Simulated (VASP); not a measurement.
# ZrTi3C4 in VASP: a series of runs, part 2 of 2

VASP 6.6.1. The steps go on from the part before.

## 3. Single point, PBE

The input, INCAR:

```
ALGO = Normal
EDIFF = 1E-6
ENCUT = 520
GGA = PE
ISIF = 2
ISMEAR = 0
LASPH = True
LCHARG = False
LREAL = False
LWAVE = False
NBANDS = 42
NELM = 60
PREC = Accurate
SIGMA = 0.2
```

The input, KPOINTS:

```
k-points
0
Gamma
  8 4 4
```

The input, POSCAR:

```
ZrTi3C4
1.0
   -0.0000185422     -0.0010327863      3.1419593035
    3.1370337051     -4.4319564436      0.0014358646
    3.1377385242      4.4324324283     -0.0014604221
Zr Ti C
1 3 4
Direct
    0.0000057647      0.4999998115      0.4999974372
   -0.0000017014     -0.0000005883      0.0000018177
    0.5000010056      1.0000005120      0.5000019458
    0.5000060067      0.5000008844      0.9999973025
    0.0000209613      0.7556113796      0.2443892000
   -0.0000322855      0.2443866499      0.7556092554
    0.4999990124      0.7612594247      0.7612629321
    0.5000012365      0.2387419264      0.2387401091
```

Potentials or basis: VASP PAW PBE potentials, release 64 (Zr_sv, Ti_sv, C).

Command:

```console
cat potpaw_PBE.64/Zr_sv/POTCAR potpaw_PBE.64/Ti_sv/POTCAR potpaw_PBE.64/C/POTCAR > POTCAR
mpirun -np 1 vasp_std > vasp.out
```

OUTCAR:

```text
EDIFF = 1E-6
   ENCUT = 520
   GGA = PE
   ISIF = 2
   ISMEAR = 0
   LASPH = True
   LREAL = False
   NELM = 60
   PREC = Accurate

 ion  position               nearest neighbor table
   1  0.000  0.500  0.500-   5 2.27   6 2.27   7 2.27   8 2.27   8 2.27   7 2.27   3 3.14   3 3.14
                             4 3.14   4 3.14   2 3.14   3 3.14   2 3.14   3 3.14   4 3.14   4 3.14
   2  1.000  1.000  0.000-   5 2.17   6 2.17   7 2.17   8 2.17   8 2.17   7 2.17   1 3.14   1 3.14

   3  0.500  0.000  0.500-   7 2.22   8 2.22   6 2.22   5 2.22   5 2.22   6 2.22   1 3.14   1 3.14
                             1 3.14   1 3.14
   4  0.500  0.500  1.000-   7 2.22   8 2.22   6 2.22   5 2.22   5 2.22   6 2.22   1 3.14   1 3.14
                             1 3.14   1 3.14
   5  0.000  0.756  0.244-   2 2.17   3 2.22   4 2.22   4 2.22   3 2.22   1 2.27
   6  1.000  0.244  0.756-   2 2.17   3 2.22   4 2.22   4 2.22   3 2.22   1 2.27
   7  0.500  0.761  0.761-   2 2.17   2 2.17   4 2.22   3 2.22   1 2.27   1 2.27
   8  0.500  0.239  0.239-   2 2.17   2 2.17   4 2.22   3 2.22   1 2.27   1 2.27

  LATTYP: Found a triclinic cell.
 ALAT       =     5.4298453428
 B/A-ratio  =     1.6325307285
 C/A-ratio  =     1.2923807240
[... 199 lines left out ...]
 cond. band min:       9.3690360267   @ k =  -0.0000  -0.2500   0.2500
 fundamental gap:      0.0215177460
 Fermi energy:         9.3573315499

 k-point     1 :       0.0000    0.0000    0.0000
  band No.  band energies     occupation
      1     -47.3305      2.00000
      2     -47.3097      2.00000
      3     -47.1096      2.00000
      4     -38.2957      2.00000
      5     -23.7512      2.00000
      6     -23.6399      2.00000
[... 1069 lines left out ...]
     41      12.9077      0.00000
     42      13.5246      0.00000

 [... further k-points ...]
[... 5 lines left out ...]
  --------------------------------------------------------------------------------------
  -------------------------------------------------------------------------------------
  Total        0.1352385      0.1545718      0.1624282     -0.0143662      0.0583337      0.0010600
  in kB        2.4796685      2.8341555      2.9782054     -0.2634119      1.0695783      0.0194359
  external PRESSURE =       2.7640098 kB  Pullay stress =       0.0000000 kB

 VOLUME and BASIS-vectors are now :
 -----------------------------------------------------------------------------
  energy-cutoff  :      520.00
  volume of cell :       87.38
      direct lattice vectors                 reciprocal lattice vectors
    -0.000018542 -0.001032786  3.141959304     0.000001238  0.000103990  0.318272775
     3.137033705 -4.431956444  0.001435865     0.159376893 -0.112823619 -0.000036145
     3.137738524  4.432432428 -0.001460422     0.159359778  0.112798277  0.000038018

 POSITION                                       TOTAL-FORCE (eV/Angst)
 -----------------------------------------------------------------------------------
      3.13738      0.00023      0.00001         0.000099      0.000143     -0.000278
      3.13702     -4.43298      3.14339         0.000021     -0.000136     -0.000001
      1.56887      2.21571      1.57025        -0.000002     -0.000080     -0.000060
      4.70624      2.21592      1.57026         0.000030      0.000227     -0.000208
      3.13721     -2.26560      0.00079        -0.000324     -0.004214     -0.000231
      3.13753      2.26504      3.14111         0.000407      0.004114      0.000605
      4.77673     -0.00014      1.57096         0.006636      0.000111      0.000172
      1.49804     -0.00041      1.57098        -0.006868     -0.000165      0.000002
 -----------------------------------------------------------------------------------
    total drift:                                0.000011      0.000011      0.000013

  FREE ENERGIE OF THE ION-ELECTRON SYSTEM (eV)
  ---------------------------------------------------
  free  energy   TOTEN  =       -75.1650411211 eV

  energy  without entropy=      -75.1480301040  energy(sigma->0) =      -75.15653561
```

Run time: 4.4 min. Hardware: 1 thread of Intel Xeon Platinum 8375C at 2.90GHz (Ice Lake), shared host; peak memory 0.33 GiB.

Results:

```
Free energy            : -75.1650 eV
Pressure               : 0.3 GPa
Largest force          : 0.007 eV/Å
Band gap on the k mesh : zero (bands 32 and 33 overlap by 1.11 eV)
```

Forces on the atoms (eV/Å):
```
Zr   0.000  0.000  0.000
Ti   0.000  0.000  0.000
Ti   0.000  0.000  0.000
Ti   0.000  0.000  0.000
C    0.000 -0.004  0.000
C    0.000  0.004  0.001
C    0.007  0.000  0.000
C   -0.007  0.000  0.000
```

Stress tensor (GPa, compression positive):
```
 0.25 -0.03  0.00
-0.03  0.28  0.11
 0.00  0.11  0.30
```

## 4. Relaxation of cell and atoms, PBE

This run uses another cell than the first one, of 13.87 Å³/atom.

The input, INCAR:

```
SYSTEM = ZrTi3C4
  PREC = Accurate
  ENCUT = 600
  EDIFF = 1E-6
  ISMEAR = 0
  SIGMA = 0.1
  LREAL = .FALSE.
  LASPH = .TRUE.
  NELM = 80
  ALGO = Normal
  ISIF = 3
  LWAVE = .FALSE.
  LCHARG = .FALSE.
  GGA = PE
  IBRION = 2
  NSW = 90
  EDIFFG = -0.04
```

The input, KPOINTS:

```
Automatic mesh
0
G
  4 4 6
  0 0 0
```

The input, POSCAR:

```
ZrTi3C4
1.0
    3.3979412100     -4.8054145400      0.0000000000
    3.3979412100      4.8054145400      0.0000000000
    0.0000000000      0.0000000000      3.3979412100
Zr Ti C
1 3 4
Direct
    0.5000000000      0.5000000000      0.0000000000
    0.0000000000      0.0000000000      0.0000000000
    0.0000000000      0.5000000000      0.5000000000
    0.5000000000      0.0000000000      0.5000000000
    0.7500000000      0.2500000000      0.0000000000
    0.2500000000      0.7500000000      0.0000000000
    0.7500000000      0.7500000000      0.5000000000
    0.2500000000      0.2500000000      0.5000000000
```

Command:

```console
cat potpaw_PBE.64/Zr_sv/POTCAR potpaw_PBE.64/Ti_sv/POTCAR potpaw_PBE.64/C/POTCAR > POTCAR
mpirun -np 1 vasp_std > vasp.out
```

Run time: 19 min. Hardware: 1 thread of Intel Xeon Platinum 8375C at 2.90GHz (Ice Lake), shared host; peak memory 0.33 GiB.

Results (log left out):

```yaml
Free_energy: -75.1797 eV
Relaxed_volume: 10.93 Å³/atom
Relaxed_cell: a = 5.427 Å, b = 5.427 Å, c = 3.148 Å, α = 90.00°, β = 90.00°, γ = 109.38°
Space_group_after_relaxing_to_0.1_Å: Cmmm (No. 65)
Energy_gained_by_relaxing: 399.0 meV/atom
Ionic_steps: 9
Pressure_after_relaxing: 0.0 GPa
Largest_force_after_relaxing: 0.008 eV/Å
Band_gap_on_the_k_mesh: zero (bands 32 and 33 overlap by 1.13 eV)
```

Forces in eV/Å, atoms in the order of the input:
```
Zr   0.000  0.000  0.000
Ti   0.000  0.000  0.000
Ti   0.000  0.000  0.000
Ti   0.000  0.000  0.000
C    0.000 -0.001  0.000
C    0.000  0.001  0.000
C    0.008  0.000  0.000
C   -0.008  0.000  0.000
```

The path:
| step | energy change (eV) | largest force (eV/Å) | pressure (GPa) | volume (Å³) |
| --- | --- | --- | --- | --- |
| 1 | 0.0000 | 0.7128 | -34.25 | 110.97 |
| 2 | 0.7664 | 1.8526 | 84.74 | 69.83 |
| 3 | -3.0721 | 1.2911 | -1.98 | 88.50 |
| 4 | -3.0792 | 1.3111 | 0.00 | 87.75 |
| 5 | -3.0792 | 1.3229 | 1.16 | 87.32 |
| 6 | -3.1891 | 0.0640 | 1.37 | 86.92 |
| 7 | -3.1896 | 0.0247 | 1.39 | 86.94 |
| 8 | -3.1890 | 0.0093 | -1.54 | 88.01 |
| 9 | -3.1918 | 0.0082 | 0.00 | 87.44 |

Final structure:
```cif
data_structure
_symmetry_space_group_name_H-M 'P 1'
_symmetry_Int_Tables_number 1
_cell_length_a 5.4267
_cell_length_b 5.4267
_cell_length_c 3.1476
_cell_angle_alpha 90.000
_cell_angle_beta 90.000
_cell_angle_gamma 109.385
_cell_volume 87.44
loop_
_atom_site_label
_atom_site_type_symbol
_atom_site_fract_x
_atom_site_fract_y
_atom_site_fract_z
_atom_site_occupancy
Zr1 Zr 0.50000 0.50000 0.00000 1
Ti1 Ti 0.00000 0.00000 0.00000 1
Ti2 Ti 0.00000 0.50000 0.50000 1
Ti3 Ti 0.50000 0.00000 0.50000 1
C1 C 0.75569 0.24431 0.00000 1
C2 C 0.24431 0.75569 0.00000 1
C3 C 0.76118 0.76118 0.50000 1
C4 C 0.23882 0.23882 0.50000 1
```

Levels at points of the mesh, in eV from the Fermi level:
```
           k point  band 30  band 31  band 32  band 33  band 34  band 35
(0.00, 0.00, 0.00)     0.03     0.74     0.78     0.80     1.45     1.49
(0.50, 0.00, 0.00)    -1.71    -1.59    -1.56     1.41     1.48     1.66
(0.50, 0.50, 0.00)    -0.52    -0.46    -0.41    -0.35    -0.29     1.93
(0.00, 0.00, 0.50)    -2.47    -2.21    -2.17     1.94     2.43     2.56
(0.50, 0.00, 0.50)    -1.82    -1.68    -1.66     1.37     1.38     1.43
(0.50, 0.50, 0.50)    -1.58    -0.22     0.03     0.05     0.25     2.58
```

Caveat: the volume moved by over 15 % at a fixed basis, so the end points are rough.

## 5. Summary

```tsv
task	cell	k mesh	cutoff (eV)	smearing	gap on the mesh (eV)	pressure (GPa)	largest force (eV/Å)
single point	a = 5.427, b = 5.427, c = 3.149 Å, angles 90.0, 90.0, 109.4°, 8 atoms, atomic positions A	4 × 4 × 6	520	gaussian 0.1 eV	none	0.0	0.02
single point	a = 3.142, b = 5.430, c = 5.431 Å, angles 109.4, 90.0, 90.0°, 8 atoms, atomic positions B	8 × 4 × 4	520	gaussian 0.2 eV	none	0.3	0.01
relaxation of cell and atoms	relaxed from a = 5.885, b = 5.885, c = 3.398 Å, angles 90.0, 90.0, 109.5°, 8 atoms, atomic positions C	4 × 4 × 6	600	gaussian 0.1 eV	none	0.0	0.01
```

Alike in all rows: level PBE; potentials or basis VASP PAW PBE potentials, release 64 (Zr_sv, Ti_sv, C); no spin polarisation.

Caveats: the volume moved by over 15 % at a fixed basis, so the end points are rough (at least some runs).

Absolute energies hang on the potentials; compare differences alone.

The gap in the log of VASP goes by the Fermi energy; the results here count the filled bands.